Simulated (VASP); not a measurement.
# Mn (Fd-3m) in VASP: a series of runs

The runs below take Mn through single point, with PBE.

Everything below comes from runs of VASP 6.6.1. Logs are shortened: lines on timing, memory, paths and dates and some standing lists are left out, and cuts for length are marked.

**1. The cell of the first run**

It takes space group Fd-3m (No. 227, cubic). Conventional cell: a = 5.135 Å, b = 5.135 Å, c = 5.135 Å, α = 90.00°, β = 90.00°, γ = 90.00°. Within 2.9 Å of Mn (site symmetry -43m) lie 4 Mn at 2.22 Å.

**2. Single point, PBE, collinear spin, antiferromagnetic start**

INCAR reads:

```
PREC = Accurate ; ENCUT = 520
EDIFF = 1E-6 ; ISMEAR = -1
SIGMA = 0.1 ; LREAL = False
LASPH = True ; NELM = 150
ALGO = Normal ; ISIF = 2
LWAVE = False ; LCHARG = False
ISPIN = 2 ; MAGMOM = 2.088 -2.088
LORBIT = 11 ; LMAXMIX = 4
GGA = PE ; NBANDS = 24
```

KPOINTS reads:

```
Automatic mesh
0
Gamma
  6 6 6
```

POSCAR reads:

```
Mn
1.0
    0.0000000000      2.5675223752      2.5675223752
    2.5675223752      0.0000000000      2.5675223752
    2.5675223752      2.5675223752      0.0000000000
Mn
2
Direct
    0.1250000000      0.1250000000      0.1250000000
    0.8750000000      0.8750000000      0.8750000000
```

Potentials or basis: VASP PAW PBE potentials, release 64 (Mn_pv).

Command:

```sh
$ cat potpaw_PBE.64/Mn_pv/POTCAR > POTCAR
$ mpirun -np 1 vasp_std > vasp.out
```

OUTCAR:

```text
PREC = Accurate
   ENCUT = 520
   EDIFF = 1E-6
   ISMEAR = -1
   LREAL = False
   LASPH = True
   NELM = 150
   ISIF = 2
   ISPIN = 2
   LORBIT = 11
   GGA = PE

 ion  position               nearest neighbor table
   1  0.125  0.125  0.125-   2 2.22   2 2.22   2 2.22   2 2.22
   2  0.875  0.875  0.875-   1 2.22   1 2.22   1 2.22   1 2.22

  LATTYP: Found a face centered cubic cell.
 ALAT       =     5.1350447504

  Lattice vectors:

 A1 = (   0.0000000000,   2.5675223752,   2.5675223752)
 A2 = (   2.5675223752,   0.0000000000,   2.5675223752)
 A3 = (   2.5675223752,   2.5675223752,   0.0000000000)

Analysis of symmetry for initial positions (statically):
=====================================================================
 Subroutine PRICEL returns:
 Original cell was already a primitive cell.

 Routine SETGRP: Setting up the symmetry group for a
 face centered cubic supercell.

 Subroutine GETGRP returns: Found 48 space group operations
 (whereof 12 operations were pure point group operations)
 out of a pool of 48 trial point group operations.

The static configuration has the point symmetry D_3d.
 The point group associated with its full space group is O_h .

Analysis of symmetry for dynamics (positions and initial velocities):
=====================================================================
 Subroutine PRICEL returns:
 Original cell was already a primitive cell.

 Routine SETGRP: Setting up the symmetry group for a
 face centered cubic supercell.

 Subroutine GETGRP returns: Found 48 space group operations
 (whereof 12 operations were pure point group operations)
 out of a pool of 48 trial point group operations.

The dynamic configuration has the point symmetry D_3d.
 The point group associated with its full space group is O_h .

Analysis of structural, dynamic, and magnetic symmetry:
=====================================================================
 Subroutine PRICEL returns:
 Original cell was already a primitive cell.

 Routine SETGRP: Setting up the symmetry group for a
 face centered cubic supercell.

 Subroutine GETGRP returns: Found 48 space group operations
 (whereof 12 operations were pure point group operations)
 out of a pool of 48 trial point group operations.

The overall configuration has the point symmetry D_3d.
 The point group associated with its full space group is O_h .

 Subroutine INISYM returns: Found 48 space group operations
 (whereof 12 operations are pure point group operations),
 and found     1 'primitive' translations

----------------------------------------------------------------------------------------

                                     Primitive cell

  volume of cell :      33.8511

  direct lattice vectors                    reciprocal lattice vectors
     0.000000000  2.567522375  2.567522375    -0.194740270  0.194740270  0.194740270
     2.567522375  0.000000000  2.567522375     0.194740270 -0.194740270  0.194740270
     2.567522375  2.567522375  0.000000000     0.194740270  0.194740270 -0.194740270

  length of vectors
     3.631024965  3.631024965  3.631024965     0.337300042  0.337300042  0.337300042

  position of ions in fractional coordinates (direct lattice)
     0.125000000  0.125000000  0.125000000
     0.875000000  0.875000000  0.875000000

  ion indices of the primitive-cell ions
   primitive index   ion index
                 1           1
                 2           2

----------------------------------------------------------------------------------------

 KPOINTS: Automatic mesh

Automatic generation of k-mesh.
 Grid dimensions read from file:
 generate k-points for:    6    6    6

 Generating k-lattice:

  Cartesian coordinates                     Fractional coordinates (reciprocal lattice)
    -0.032456712  0.032456712  0.032456712     0.166666667  0.000000000  0.000000000
     0.032456712 -0.032456712  0.032456712     0.000000000  0.166666667  0.000000000
     0.032456712  0.032456712 -0.032456712     0.000000000  0.000000000  0.166666667

  Length of vectors
     0.056216674  0.056216674  0.056216674

  Shift w.r.t. Gamma in fractional coordinates (k-lattice)
     0.000000000  0.000000000  0.000000000

 Subroutine IBZKPT returns following result:
 ===========================================

 Found     16 irreducible k-points:

 Following reciprocal coordinates:
            Coordinates               Weight
  0.000000  0.000000  0.000000      1.000000
  0.166667  0.000000  0.000000      8.000000
  0.333333  0.000000  0.000000      8.000000
  0.500000  0.000000  0.000000      4.000000
  0.166667  0.166667  0.000000      6.000000
  0.333333  0.166667  0.000000     24.000000
[... 8 lines left out ...]
 -0.333333  0.333333  0.166667     24.000000
 -0.333333  0.500000  0.166667     12.000000
   k-points           NKPTS =     16   k-points in BZ     NKDIM =     16   number of bands    NBANDS=     24
   number of dos      NEDOS =    301   number of ions     NIONS =      2
   total plane-waves  NPLWV =  21952
   dimension x,y,z NGX =    28 NGY =   28 NGZ =   28
   dimension x,y,z NGXF=    56 NGYF=   56 NGZF=   56
   ions per type =               2
   NGX,Y,Z   is equivalent  to a cutoff of  12.82, 12.82, 12.82 a.u.
   NGXF,Y,Z  is equivalent  to a cutoff of  25.64, 25.64, 25.64 a.u.
 SYSTEM =  unknown system
   PREC   = accura    normal or accurate (medium, high low for compatibility)
   ISTART =      0    job   : 0-new  1-cont  2-samecut
   ICHARG =      2    charge: 1-file 2-atom 10-const
   ISPIN  =      2    spin polarized calculation?
   LNONCOLLINEAR =      F non collinear calculations
   LSORBIT =      F    spin-orbit coupling
   LASPH  =      T    aspherical Exc in radial PAW
   ENCUT  =  520.0 eV  38.22 Ry    6.18 a.u.   6.75  6.75  6.75*2*pi/ulx,y,z
   NELM   =    150;   NELMIN=  2; NELMDL= -5     # of ELM steps
   EDIFF  = 0.1E-05   stopping-criterion for ELM
   LREAL  =      F    real-space projection
   EDIFFG = 0.1E-04   stopping-criterion for IOM
   NSW    =      0    number of steps for IOM
   IBRION =     -1    ionic relax: 0-MD 1-quasi-New 2-CG
   NFREE  =      0    steps in history (QN), initial steepest desc. (CG)
   ISIF   =      2    stress and relaxation
   ISYM   =      2    0-nonsym 1-usesym 2-fastsym
   POTIM  = 0.5000    time-step for ionic-motion
   TEBEG  =    0.0;   TEEND  =   0.0 temperature during run
   PSTRESS=    0.0 pullay stress
   NELECT =      26.0000    total number of electrons
   NUPDOWN=      -1.0000    fix difference up-down
   EMIN   =  10.00;   EMAX   =-10.00  energy-range for DOS
   EFERMI =   0.00;   METHOD = LEGACY
   ISMEAR =    -1;   SIGMA  =   0.10  broadening in eV -4-tet -1-fermi 0-gaus
   EFERMI_NEDOS =   21; number of points for ismear=-14 and -15
   IALGO  =     38    algorithm
   IMIX   =      4    mixing-type and parameters
     AMIX     =   0.40;   BMIX     =  1.00
     AMIX_MAG =   1.60;   BMIX_MAG =  1.00
  volume/ion in A,a.u.               =      16.93       114.22
  Fermi-wavevector in a.u.,A,eV,Ry     =   1.499253  2.833178 30.582642  2.247761
  Thomas-Fermi vector in A             =   2.610907
   LORBIT       =     11    0 simple, 1 ext, 2 COOP (PROOUT), +10 PAW based schemes
   GGA     = PE    functional components
   LHFCALC =     F    Hartree Fock is set to
   AEXX    =    0.0000 exact exchange contribution
   IVDW    =     0    specifies the selected vdW correction
   LEPSILON=     F    determine dielectric tensor
   LRPA    =     F    only Hartree local field effects (RPA)
 spin polarized calculation
  energy-cutoff  :      520.00
  volume of cell :       33.85
 maximum number of plane-waves:       941
   NGX = 13   NGY = 13   NGZ = 13

 number of electron      26.0000007 magnetization      -0.0000000

 number of electron      26.0000007 magnetization       0.0000000

 Free energy of the ion-electron system (eV)
  ---------------------------------------------------
  ext. energy  EPLUGINS =         0.00000000
  ---------------------------------------------------
  free energy    TOTEN  =       -15.42322273 eV

  energy without entropy =      -15.38612910  energy(sigma->0) =      -15.40467592

 E-fermi :   5.5410     XC(G=0): -11.1217

 val. band max:        5.4725399479   @ k =   0.1667   0.0000   0.0000
 cond. band min:       5.7660041928   @ k =  -0.1667   0.1667   0.0000
 fundamental gap:      0.2934642450
 Fermi energy:         5.5410037703

 spin component 1

 k-point     1 :       0.0000    0.0000    0.0000
  band No.  band energies     occupation
      1     -43.6233      1.00000
      2     -43.6233      1.00000
      3     -43.6233      1.00000
      4     -41.2070      1.00000
      5     -41.2070      1.00000
      6     -41.2070      1.00000
[... 16 lines left out ...]
     23      18.7016      0.00000
     24      19.6603      0.00000
[... 381 lines left out ...]
      1     -43.6580      1.00000
      2     -43.6560      1.00000
      3     -43.5983      1.00000
      4     -41.2432      1.00000
      5     -41.1778      1.00000
      6     -41.1755      1.00000
[... 16 lines left out ...]
     23      23.3899      0.00000
     24      23.5964      0.00000
 Fermi energy:         5.5410037703

 spin component 2

 k-point     1 :       0.0000    0.0000    0.0000
  band No.  band energies     occupation
      1     -43.6233      1.00000
      2     -43.6233      1.00000
      3     -43.6233      1.00000
      4     -41.2070      1.00000
      5     -41.2070      1.00000
      6     -41.2070      1.00000
[... 16 lines left out ...]
     23      18.7016      0.00000
     24      19.6603      0.00000
[... 382 lines left out ...]
      2     -43.6560      1.00000
      3     -43.5983      1.00000
      4     -41.2432      1.00000
      5     -41.1778      1.00000
      6     -41.1755      1.00000
[... 16 lines left out ...]
     23      23.3899      0.00000
     24      23.5964      0.00000

------------------------ aborting loop because EDIFF is reached ----------------------------------------

  FORCE on cell =-STRESS in cart. coord.  units (eV):
  Direction    XX          YY          ZZ          XY          YZ          ZX
  --------------------------------------------------------------------------------------
  -------------------------------------------------------------------------------------
  Total        0.0959739      0.0959739      0.0959739      0.0000000     -0.0000000     -0.0000000
  in kB        4.5424595      4.5424595      4.5424595      0.0000000     -0.0000000     -0.0000000
  external PRESSURE =       4.5424595 kB  Pullay stress =       0.0000000 kB

 VOLUME and BASIS-vectors are now :
 -----------------------------------------------------------------------------
  energy-cutoff  :      520.00
  volume of cell :       33.85
      direct lattice vectors                 reciprocal lattice vectors
     0.000000000  2.567522375  2.567522375    -0.194740270  0.194740270  0.194740270
     2.567522375  0.000000000  2.567522375     0.194740270 -0.194740270  0.194740270
     2.567522375  2.567522375  0.000000000     0.194740270  0.194740270 -0.194740270

 POSITION                                       TOTAL-FORCE (eV/Angst)
 -----------------------------------------------------------------------------------
      0.64188      0.64188      0.64188         0.000000      0.000000      0.000000
      4.49316      4.49316      4.49316        -0.000000     -0.000000     -0.000000
 -----------------------------------------------------------------------------------
    total drift:                                0.000000      0.000000     -0.000000

  FREE ENERGIE OF THE ION-ELECTRON SYSTEM (eV)
  ---------------------------------------------------
  free  energy   TOTEN  =       -15.4232227265 eV

  energy  without entropy=      -15.3861291047  energy(sigma->0) =      -15.40467592

 total charge

# of ion       s       p       d       tot
------------------------------------------
    1        0.462   6.232   5.173  11.868
    2        0.462   6.232   5.173  11.868
--------------------------------------------------
tot          0.924  12.465  10.347  23.735

 magnetization (x)

# of ion       s       p       d       tot
------------------------------------------
    1        0.059  -0.013   2.220   2.266
    2       -0.059   0.013  -2.220  -2.266
--------------------------------------------------
tot          0.000   0.000   0.000   0.000
```

Run time: 17 s. Hardware: 1 thread of Intel Xeon Platinum 8559C (Emerald Rapids), shared host; peak memory 0.17 GiB.

Results:

```yaml
Free_energy: -15.4232 eV
Pressure: 0.5 GPa
Band_gap_on_the_k_mesh: zero (filled and empty bands touch)
Net_moment: 0.00 μB per cell
Site_moments: Mn +2.27, -2.27 μB
Valence_electrons_inside_the_program's_atomic_spheres: Mn 11.87
```

Levels at points of the mesh, in eV from the Fermi level:
Spin up:
```tsv
k point	band 11	band 12	band 13	band 14	band 15	band 16
(0.00, 0.00, 0.00)	-2.35	-2.35	0.23	0.23	0.23	1.82
(0.50, 0.00, 0.00)	-2.26	-2.26	-1.09	0.72	0.72	1.60
(0.50, 0.50, 0.00)	-1.51	-1.29	-0.97	0.79	1.70	1.70
```
Spin down:
| k point | band 9 | band 10 | band 11 | band 12 | band 13 | band 14 | band 15 | band 16 | band 17 | band 18 |
| --- | --- | --- | --- | --- | --- | --- | --- | --- | --- | --- |
| (0.00, 0.00, 0.00) | -2.57 | -2.35 | -2.35 | -2.35 | 0.23 | 0.23 | 0.23 | 1.82 | 1.82 | 12.92 |
| (0.50, 0.00, 0.00) | -2.52 | -2.29 | -2.26 | -2.26 | -1.09 | 0.72 | 0.72 | 1.60 | 1.60 | 2.65 |
| (0.50, 0.50, 0.00) | -2.20 | -2.20 | -1.51 | -1.29 | -0.97 | 0.79 | 1.70 | 1.70 | 2.31 | 3.22 |

**3. Single point, PBE, collinear spin, antiferromagnetic start (volume scaled by 1.08)**

INCAR reads:

```
SYSTEM = Mn
ALGO = Normal
EDIFF = 1E-7
ENCUT = 520
GGA = PE
ISIF = 2
ISMEAR = -1
ISPIN = 2
LASPH = .True.
LCHARG = .False.
LMAXMIX = 4
LORBIT = 11
LREAL = .False.
LWAVE = .False.
MAGMOM = 1.509 -1.509
NBANDS = 24
NELM = 150
PREC = Accurate
SIGMA = 0.05
```

KPOINTS reads:

```
k-points
0
Gamma
  12 12 12
  0 0 0
```

POSCAR reads:

```
Mn
1.0
    0.0000000000      2.5400956244      2.5400956244
    2.5400956244      0.0000000000      2.5400956244
    2.5400956244      2.5400956244      0.0000000000
Mn
2
Direct
    0.1250000000      0.1250000000      0.1250000000
    0.8750000000      0.8750000000      0.8750000000
```

Potentials or basis: VASP PAW PBE potentials, release 64 (Mn_pv).

Command:

```sh
$ cat potpaw_PBE.64/Mn_pv/POTCAR > POTCAR
$ mpirun -np 1 vasp_std > vasp.out
```

Run time: 76 s. Hardware: 1 thread of Intel Xeon Platinum 8488C (Sapphire Rapids), shared host; peak memory 0.22 GiB.

It converged, with:

```
Free energy                                           : -15.4041 eV
Pressure                                              : 2.4 GPa
Band gap on the k mesh                                : zero (filled and empty bands overlap)
Net moment                                            : 0.00 μB per cell
Site moments                                          : Mn +2.10, -2.10 μB
Valence electrons inside the program's atomic spheres : Mn 11.91
```

Levels at points of the mesh, in eV from the Fermi level:
Spin up:
```
           k point  band 10  band 11  band 12  band 13  band 14  band 15  band 16  band 17
(0.00, 0.00, 0.00)    -2.38    -2.38    -2.38     0.16     0.16     0.16     1.83     1.83
(0.50, 0.00, 0.00)    -2.41    -2.31    -2.31    -1.10     0.69     0.69     1.58     1.58
(0.50, 0.50, 0.00)    -2.24    -1.47    -1.30    -0.99     0.67     1.71     1.71     2.39
```
Spin down:
```tsv
k point	band 9	band 10	band 11	band 12	band 13	band 14	band 15	band 16	band 17	band 18
(0.00, 0.00, 0.00)	-2.64	-2.38	-2.38	-2.38	0.16	0.16	0.16	1.83	1.83	13.21
(0.50, 0.00, 0.00)	-2.57	-2.41	-2.31	-2.31	-1.10	0.69	0.69	1.58	1.58	2.71
(0.50, 0.50, 0.00)	-2.24	-2.24	-1.47	-1.30	-0.99	0.67	1.71	1.71	2.39	3.27
```

Caveat: the cell differs from its parent crystal (volume scaled by 1.08).

**4. Single point, PBE**

This run uses another cell than the first one, of 15.18 Å³/atom, 0.897 times its volume.

INCAR reads:

```
SYSTEM = Mn
ALGO = Normal
EDIFF = 1E-6
ENCUT = 500
GGA = PE
GGA_COMPAT = .FALSE.
ISIF = 2
ISMEAR = -1
LASPH = .TRUE.
LCHARG = .TRUE.
LELF = .TRUE.
LREAL = .FALSE.
LVHAR = .TRUE.
LWAVE = .FALSE.
NBANDS = 20
NELM = 120
PREC = Accurate
SIGMA = 0.1
```

KPOINTS reads:

```
k-points
0
G
  6 6 6
  0 0 0
```

POSCAR reads:

```
Mn
1.0
    0.0000000000      2.4761568714      2.4761568714
    2.4761568714      0.0000000000      2.4761568714
    2.4761568714      2.4761568714      0.0000000000
Mn
2
Direct
    0.1250000000      0.1250000000      0.1250000000
    0.8750000000      0.8750000000      0.8750000000
```

Command:

```sh
$ cat potpaw_PBE.64/Mn_pv/POTCAR > POTCAR
$ mpirun -np 1 vasp_std > vasp.out
```

Wall time 7.7 s (1 thread of Intel Xeon 6975P-C (Granite Rapids), shared host); peak memory 0.15 GiB.

It converged, with:

- Free energy: -15.1973 eV
- Pressure: 0.6 GPa
- Band gap on the k mesh: zero (band 13 reaches 6.48 eV, above the bottom of band 14 at 5.88 eV)

Levels at points of the mesh, in eV from the Fermi level:
| k point | band 10 | band 11 | band 12 | band 13 | band 14 | band 15 | band 16 | band 17 |
| --- | --- | --- | --- | --- | --- | --- | --- | --- |
| (0.00, 0.00, 0.00) | -1.70 | -1.70 | -1.70 | 0.43 | 0.43 | 0.43 | 2.25 | 2.25 |
| (0.50, 0.00, 0.00) | -1.97 | -1.73 | -1.73 | -0.46 | 1.07 | 1.07 | 1.96 | 1.96 |
| (0.50, 0.50, 0.00) | -1.64 | -0.61 | -0.61 | 0.07 | 0.07 | 2.18 | 2.18 | 3.53 |

Caveat: the k points lie up to 0.37 Å⁻¹ apart; the run has no spin polarisation. Spin polarisation is off, so any magnetic state and its effect on volume and gap are missing.

**5. The runs side by side**

```csv
spin,cell,k mesh,cutoff (eV),smearing,gap on the mesh (eV),pressure (GPa),moment (μB)
"collinear, antiferromagnetic start","a = 3.631 Å, angles 60.0°, 2 atoms",6 × 6 × 6,520,fermi-dirac 0.1 eV,none,0.5,0.00
"collinear, antiferromagnetic start","a = 3.592 Å, angles 60.0°, 2 atoms",12 × 12 × 12,520,fermi-dirac 0.05 eV,none,2.4,0.00
off,"a = 3.502 Å, angles 60.0°, 2 atoms",6 × 6 × 6,500,fermi-dirac 0.1 eV,none,0.6,-
```

Alike in all rows: task single point; level PBE; potentials or basis VASP PAW PBE potentials, release 64 (Mn_pv).

Caveats: some runs use coarse meshes.

Total energies depend on the potentials used, so only differences within one code and one set of settings carry meaning.
